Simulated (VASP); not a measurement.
# WSe2 in VASP: single point with PBEsol+D4

Aim: the single point of WSe2 with PBEsol+D4.

Program: VASP 6.6.1. These are calculated values, not measurements. Logs are shortened: lines on timing, memory, paths and dates and some standing lists are left out, and cuts for length are marked.

### 1 The cell of the first run

The cell holds a sheet with vacuum, 3 atoms: a = 3.250 Å, b = 3.250 Å, c = 30.520 Å, α = 90.00°, β = 90.00°, γ = 120.00°.

### 2 Single point, PBEsol+D4

The input, INCAR:

```
SYSTEM = WSe2
  ALGO = Normal
  DIPOL = 0.5 0.5 0.284
  EDIFF = 1E-6
  ENCUT = 400
  GGA = PS
  GGA_COMPAT = .False.
  IDIPOL = 3
  ISIF = 2
  ISMEAR = 0
  IVDW = 13
  LASPH = .True.
  LCHARG = .False.
  LDIPOL = .True.
  LREAL = .False.
  LWAVE = .False.
  NBANDS = 20
  NELM = 120
  NELMDL = -8
  PREC = Accurate
  SIGMA = 0.03
```

The input, KPOINTS:

```
k-points
0
Gamma
  12 12 1
  0 0 0
```

The input, POSCAR:

```
WSe2
1.0
    3.2499138598      0.0000000000      0.0000000000
   -1.6249569299      2.8145079627      0.0000000000
    0.0000000000      0.0000000000     30.5199999966
Se W
2 1
Direct
    0.6666666667      0.3333333333      0.2294236844
    0.6666666667      0.3333333333      0.3393836551
    0.3333333333      0.6666666667      0.2844036698
```

Potentials or basis: VASP PAW PBE potentials, release 64 (Se, W_sv).

Started as:

```console
$ cat potpaw_PBE.64/Se/POTCAR potpaw_PBE.64/W_sv/POTCAR > POTCAR
$ mpirun -np 1 vasp_std > vasp.out
```

OUTCAR:

```text
SYSTEM = WSe2
   EDIFF = 1E-6
   ENCUT = 400
   GGA = PS
   ISIF = 2
   ISMEAR = 0
   IVDW = 13
   LASPH = .True.
   LREAL = .False.
   NELM = 120
   NELMDL = -8
   PREC = Accurate

 ion  position               nearest neighbor table
   1  0.667  0.333  0.229-   3 2.52   3 2.52   3 2.52
   2  0.667  0.333  0.339-   3 2.52   3 2.52   3 2.52
   3  0.333  0.667  0.284-   2 2.52   2 2.52   2 2.52   1 2.52   1 2.52   1 2.52

  LATTYP: Found a hexagonal cell.
 ALAT       =     3.2499138598
 C/A-ratio  =     9.3910181356

  Lattice vectors:

 A1 = (   3.2499138598,   0.0000000000,   0.0000000000)
 A2 = (  -1.6249569299,   2.8145079627,   0.0000000000)
 A3 = (   0.0000000000,   0.0000000000,  30.5199999966)

Analysis of symmetry for initial positions (statically):
=====================================================================
 Subroutine PRICEL returns:
 Original cell was already a primitive cell.

 Routine SETGRP: Setting up the symmetry group for a
 hexagonal supercell.

 Subroutine GETGRP returns: Found 12 space group operations
 (whereof  6 operations were pure point group operations)
 out of a pool of 24 trial point group operations.

The static configuration has the point symmetry C_3v.
 The point group associated with its full space group is D_3h.

Analysis of symmetry for dynamics (positions and initial velocities):
=====================================================================
 Subroutine PRICEL returns:
 Original cell was already a primitive cell.

 Routine SETGRP: Setting up the symmetry group for a
 hexagonal supercell.

 Subroutine GETGRP returns: Found 12 space group operations
 (whereof  6 operations were pure point group operations)
 out of a pool of 24 trial point group operations.

The dynamic configuration has the point symmetry C_3v.
 The point group associated with its full space group is D_3h.

 Subroutine INISYM returns: Found 12 space group operations
 (whereof  6 operations are pure point group operations),
 and found     1 'primitive' translations

----------------------------------------------------------------------------------------

                                     Primitive cell

  volume of cell :     279.1636

  direct lattice vectors                    reciprocal lattice vectors
     3.249913860  0.000000000  0.000000000     0.307700463  0.177650945  0.000000000
    -1.624956930  2.814507963  0.000000000     0.000000000  0.355301891  0.000000000
     0.000000000  0.000000000 30.519999997     0.000000000  0.000000000  0.032765400

  length of vectors
     3.249913860  3.249913860 30.519999997     0.355301891  0.355301891  0.032765400

  position of ions in fractional coordinates (direct lattice)
     0.666666667  0.333333333  0.229423684
     0.666666667  0.333333333  0.339383655
     0.333333333  0.666666667  0.284403670

  ion indices of the primitive-cell ions
   primitive index   ion index
                 1           1
                 2           2
                 3           3

----------------------------------------------------------------------------------------

 KPOINTS: k-points

Automatic generation of k-mesh.
 Grid dimensions read from file:
 generate k-points for:   12   12    1

 Generating k-lattice:

  Cartesian coordinates                     Fractional coordinates (reciprocal lattice)
     0.025641705  0.014804245  0.000000000     0.083333333 -0.000000000  0.000000000
     0.000000000  0.029608491  0.000000000     0.000000000  0.083333333  0.000000000
     0.000000000  0.000000000  0.032765400     0.000000000  0.000000000  1.000000000

  Length of vectors
     0.029608491  0.029608491  0.032765400

  Shift w.r.t. Gamma in fractional coordinates (k-lattice)
     0.000000000  0.000000000  0.000000000

 Subroutine IBZKPT returns following result:
 ===========================================

 Found     19 irreducible k-points:

 Following reciprocal coordinates:
            Coordinates               Weight
  0.000000  0.000000  0.000000      1.000000
  0.083333 -0.000000  0.000000      6.000000
  0.166667 -0.000000  0.000000      6.000000
  0.250000  0.000000  0.000000      6.000000
  0.333333 -0.000000  0.000000      6.000000
  0.416667  0.000000  0.000000      6.000000
[... 11 lines left out ...]
  0.333333  0.250000  0.000000     12.000000
  0.333333  0.333333  0.000000      2.000000
   k-points           NKPTS =     19   k-points in BZ     NKDIM =     19   number of bands    NBANDS=     20
   number of dos      NEDOS =    301   number of ions     NIONS =      3
   total plane-waves  NPLWV = 115200
   dimension x,y,z NGX =    24 NGY =   24 NGZ =  200
   dimension x,y,z NGXF=    48 NGYF=   48 NGZF=  400
   ions per type =               2   1
   NGX,Y,Z   is equivalent  to a cutoff of  12.28, 12.28, 10.89 a.u.
   NGXF,Y,Z  is equivalent  to a cutoff of  24.55, 24.55, 21.79 a.u.
 SYSTEM =  WSe2
   PREC   = accura    normal or accurate (medium, high low for compatibility)
   ISTART =      0    job   : 0-new  1-cont  2-samecut
   ICHARG =      2    charge: 1-file 2-atom 10-const
   ISPIN  =      1    spin polarized calculation?
   LNONCOLLINEAR =      F non collinear calculations
   LSORBIT =      F    spin-orbit coupling
   LASPH  =      T    aspherical Exc in radial PAW
   ENCUT  =  400.0 eV  29.40 Ry    5.42 a.u.   5.30  5.30 49.77*2*pi/ulx,y,z
   NELM   =    120;   NELMIN=  2; NELMDL= -8     # of ELM steps
   EDIFF  = 0.1E-05   stopping-criterion for ELM
   LREAL  =      F    real-space projection
   EDIFFG = 0.1E-04   stopping-criterion for IOM
   NSW    =      0    number of steps for IOM
   IBRION =     -1    ionic relax: 0-MD 1-quasi-New 2-CG
   NFREE  =      0    steps in history (QN), initial steepest desc. (CG)
   ISIF   =      2    stress and relaxation
   ISYM   =      2    0-nonsym 1-usesym 2-fastsym
   POTIM  = 0.5000    time-step for ionic-motion
   TEBEG  =    0.0;   TEEND  =   0.0 temperature during run
   PSTRESS=    0.0 pullay stress
   NELECT =      26.0000    total number of electrons
   NUPDOWN=      -1.0000    fix difference up-down
   EMIN   =  10.00;   EMAX   =-10.00  energy-range for DOS
   EFERMI =   0.00;   METHOD = LEGACY
   ISMEAR =     0;   SIGMA  =   0.03  broadening in eV -4-tet -1-fermi 0-gaus
   EFERMI_NEDOS =   21; number of points for ismear=-14 and -15
   IALGO  =     38    algorithm
   IMIX   =      4    mixing-type and parameters
     AMIX     =   0.40;   BMIX     =  1.00
     AMIX_MAG =   1.60;   BMIX_MAG =  1.00
  volume/ion in A,a.u.               =      93.05       627.96
  Fermi-wavevector in a.u.,A,eV,Ry     =   0.742072  1.402314  7.492342  0.550672
  Thomas-Fermi vector in A             =   1.836864
   LORBIT       =      0    0 simple, 1 ext, 2 COOP (PROOUT), +10 PAW based schemes
   GGA     = PS    functional components
   LHFCALC =     F    Hartree Fock is set to
   AEXX    =    0.0000 exact exchange contribution
   IVDW    =    13    specifies the selected vdW correction
   LEPSILON=     F    determine dielectric tensor
   LRPA    =     F    only Hartree local field effects (RPA)
 non-spin polarized calculation
 Gauss-broadening in eV      SIGMA  =   0.03
  energy-cutoff  :      400.00
  volume of cell :      279.16
 maximum number of plane-waves:      5105
 NGX is ok and might be reduce to    24

 dipolmoment           0.000000      0.000000     -0.000017 electrons x Angstroem

 number of electron      26.0000002 magnetization

 dipolmoment           0.000000      0.000000      0.000004 electrons x Angstroem

 Free energy of the ion-electron system (eV)
  ---------------------------------------------------
  ext. energy  EPLUGINS =         0.00000000
  ---------------------------------------------------
  free energy    TOTEN  =       -23.22936494 eV

  energy without entropy =      -23.22936494  energy(sigma->0) =      -23.22936494

 E-fermi :  -2.5358     XC(G=0):  -2.6842

 val. band max:       -2.7365545141   @ k =   0.3333   0.3333   0.0000
 cond. band min:      -1.0737949043   @ k =   0.1667   0.1667   0.0000
 fundamental gap:      1.6627596098
 Fermi energy:        -2.5357520603

 k-point     1 :       0.0000    0.0000    0.0000
  band No.  band energies     occupation
      1     -76.6562      2.00000
      2     -40.9375      2.00000
      3     -40.7656      2.00000
      4     -40.7656      2.00000
      5     -17.7063      2.00000
      6     -16.4053      2.00000
[... 12 lines left out ...]
     19       2.0684      0.00000
     20       2.4058      0.00000

 k-point     2 :       0.0833   -0.0000    0.0000
  band No.  band energies     occupation
      1     -76.6553      2.00000
      2     -40.9340      2.00000
      3     -40.7839      2.00000
      4     -40.7698      2.00000
      5     -17.5952      2.00000
      6     -16.3490      2.00000
[... 12 lines left out ...]
     19       2.2103      0.00000
     20       2.5662      0.00000

 k-point     3 :       0.1667   -0.0000    0.0000
  band No.  band energies     occupation
      1     -76.6530      2.00000
      2     -40.9244      2.00000
      3     -40.8335      2.00000
      4     -40.7815      2.00000
      5     -17.2760      2.00000
      6     -16.1876      2.00000
[... 12 lines left out ...]
     19       2.6126      0.00000
     20       2.9734      0.00000

 k-point     4 :       0.2500    0.0000    0.0000
  band No.  band energies     occupation
      1     -76.6499      2.00000
      2     -40.9113      2.00000
      3     -40.9005      2.00000
      4     -40.7973      2.00000
      5     -16.7939      2.00000
      6     -15.9461      2.00000
[... 12 lines left out ...]
     19       3.2384      0.00000
     20       3.6151      0.00000

 k-point     5 :       0.3333   -0.0000    0.0000
  band No.  band energies     occupation
      1     -76.6468      2.00000
      2     -40.9668      2.00000
      3     -40.8981      2.00000
      4     -40.8130      2.00000
      5     -16.2350      2.00000
      6     -15.6737      2.00000
[... 12 lines left out ...]
     19       3.9513      0.00000
     20       3.9816      0.00000

 k-point     6 :       0.4167    0.0000    0.0000
  band No.  band energies     occupation
      1     -76.6445      2.00000
      2     -41.0148      2.00000
      3     -40.8885      2.00000
      4     -40.8246      2.00000
      5     -15.7495      2.00000
      6     -15.4480      2.00000
[... 12 lines left out ...]
     19       4.1994      0.00000
     20       4.2604      0.00000

 k-point     7 :       0.5000    0.0000    0.0000
  band No.  band energies     occupation
      1     -76.6437      2.00000
      2     -41.0323      2.00000
      3     -40.8849      2.00000
      4     -40.8288      2.00000
      5     -15.5475      2.00000
      6     -15.3584      2.00000
[... 12 lines left out ...]
     19       4.3477      0.00000
     20       4.4387      0.00000
[... 162 lines left out ...]
 k-point    15 :       0.3333    0.1667    0.0000
  band No.  band energies     occupation
      1     -76.6437      2.00000
      2     -40.9989      2.00000
      3     -40.8849      2.00000
      4     -40.8631      2.00000
      5     -15.5821      2.00000
      6     -15.3526      2.00000
[... 12 lines left out ...]
     19       4.8962      0.00000
     20       5.1415      0.00000

 k-point    16 :       0.4167    0.1667    0.0000
  band No.  band energies     occupation
      1     -76.6429      2.00000
      2     -41.0105      2.00000
      3     -40.8819      2.00000
      4     -40.8704      2.00000
      5     -15.4043      2.00000
      6     -15.2700      2.00000
[... 12 lines left out ...]
     19       5.3383      0.00000
     20       5.6402      0.00000

 k-point    17 :       0.2500    0.2500    0.0000
  band No.  band energies     occupation
      1     -76.6437      2.00000
      2     -40.9831      2.00000
      3     -40.8849      2.00000
      4     -40.8792      2.00000
      5     -15.5933      2.00000
      6     -15.3507      2.00000
[... 12 lines left out ...]
     19       4.7585      0.00000
     20       5.1542      0.00000

 k-point    18 :       0.3333    0.2500    0.0000
  band No.  band energies     occupation
      1     -76.6425      2.00000
      2     -40.9864      2.00000
      3     -40.9060      2.00000
      4     -40.8801      2.00000
      5     -15.3212      2.00000
      6     -15.2166      2.00000
[... 12 lines left out ...]
     19       4.4711      0.00000
     20       5.7471      0.00000

 k-point    19 :       0.3333    0.3333    0.0000
  band No.  band energies     occupation
      1     -76.6421      2.00000
      2     -40.9654      2.00000
      3     -40.9382      2.00000
      4     -40.8784      2.00000
      5     -15.2230      2.00000
      6     -15.1637      2.00000
[... 12 lines left out ...]
     19       3.8583      0.00000
     20       5.9830      0.00000

------------------------ aborting loop because EDIFF is reached ----------------------------------------

 vacuum level on the upper side and lower side of the slab       (xc-potential included)        -0.008        -0.009

  DFT-D4 for vdW energy calculation

  Edisp (eV):   -0.58293

  FORCE on cell =-STRESS in cart. coord.  units (eV):
  Direction    XX          YY          ZZ          XY          YZ          ZX
  --------------------------------------------------------------------------------------
  -------------------------------------------------------------------------------------
  Total       0.13004     0.13004     0.18892     0.00000    -0.00000     0.00000
  in kB       0.74631     0.74631     1.08422     0.00000    -0.00000     0.00000
  external pressure =        0.86 kB  Pullay stress =        0.00 kB

 VOLUME and BASIS-vectors are now :
 -----------------------------------------------------------------------------
  energy-cutoff  :      400.00
  volume of cell :      279.16
      direct lattice vectors                 reciprocal lattice vectors
     3.249913860  0.000000000  0.000000000     0.307700463  0.177650945  0.000000000
    -1.624956930  2.814507963  0.000000000     0.000000000  0.355301891  0.000000000
     0.000000000  0.000000000 30.519999997     0.000000000  0.000000000  0.032765400

 POSITION                                       TOTAL-FORCE (eV/Angst)
 -----------------------------------------------------------------------------------
      1.62496      0.93817      7.00201        -0.000000      0.000000     -0.061856
      1.62496      0.93817     10.35799        -0.000000      0.000000      0.061856
     -0.00000      1.87634      8.68000         0.000000     -0.000000     -0.000000
 -----------------------------------------------------------------------------------
    total drift:                                0.000000     -0.000000      0.000193

  FREE ENERGIE OF THE ION-ELECTRON SYSTEM (eV)
  ---------------------------------------------------
  free  energy   TOTEN  =       -23.8122994358 eV

  energy  without entropy=      -23.8122994358  energy(sigma->0) =      -23.81229944

 vacuum level on the upper side and lower side of the slab         2.372         2.372
```

Run time: 3 min. Hardware: 1 thread of Intel Xeon (Emerald Rapids), shared host; peak memory 0.36 GiB.

Results:

```
Free energy                : -23.8123 eV
Largest force              : 0.062 eV/Å
Band gap on the k mesh     : 1.66 eV (least direct gap 1.77 eV)
Dispersion energy per atom : -0.194 eV
```

Forces on the atoms (eV/Å):
```
Se   0.000  0.000 -0.062
Se   0.000  0.000  0.062
W    0.000  0.000  0.000
```

Levels at points of the mesh, in eV from the valence-band top:
```
           k point  band 10  band 11  band 12  band 13  band 14  band 15  band 16  band 17
(0.00, 0.00, 0.00)    -2.31    -1.13    -1.13    -0.48     3.12     3.12     3.31     3.31
(0.50, 0.00, 0.00)    -2.99    -2.24    -1.04    -0.79     2.61     2.90     3.78     4.52
```

Caveat: the PAW data sets were made with another functional, which shifts forces and pressure a little; spin-orbit coupling is left out, which moves the levels of the heavy elements.
